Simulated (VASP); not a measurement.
Crystal: NdMo.

```
Nd Mo
1.0
     3.58186    0.00000    0.00000
     0.00000    3.58186    0.00000
     0.00000    0.00000    3.58186
Nd Mo
1 1
Cartesian
  1.7909 1.7909 1.7909
  0.0000 0.0000 0.0000
```

The cell was generated, and may not be a known phase.

Base run:

- Program: VASP 6.6.1
- Functional: PBE
- Potentials or basis: VASP PAW PBE potentials, release 64 (Nd, Mo_sv)
- Cutoff: 600 eV
- k mesh: 5 × 5 × 5
- Occupations: gaussian, width 0.2 eV
- Spin: no spin polarisation

Its results: band gap on the k mesh zero (bands 14 and 15 overlap by 0.20 eV); pressure -10.5 GPa.

Question: The run is repeated on the same cell with these changes: potentials or basis from VASP PAW PBE potentials, release 64 (Nd, Mo_sv) to VASP PAW PBE potentials, release 64 (Nd_3, Mo_sv), 4f in core; cutoff from 600 eV to 500 eV; further incar settings from ALGO = Normal; EDIFF = 1e-06; NBANDS = 21 to ALGO = Normal; EDIFF = 1e-06; NBANDS = 20; valence electrons from 28 to 25. What comes out?

Answer: Band gap on the k mesh zero (an odd number of electrons rules out a gap without spin polarisation); pressure 0.3 GPa.

Caveats: spin-orbit coupling is left out, which moves the levels of the heavy elements; the highest band is partly filled, so the run has too few bands (at least some runs); the cell stands under tension (at least some runs); semilocal functionals describe open f shells poorly, which spoils levels, moments and volumes (at least some runs); the 4f electrons are frozen in the core, so they carry no moment and show no levels (at least some runs).

Time and hardware: of two timed runs behind this (PBE single point; inputs of 2 atoms), the shorter needed 7.7 s of wall time and the longer 30 s, on one MPI rank of Intel Xeon 8481C or Intel Xeon Platinum 8488C (Sapphire Rapids). Launch command: `mpirun -np 1 vasp_std > vasp.out`. The hosts were shared with other jobs, which can slow a run.
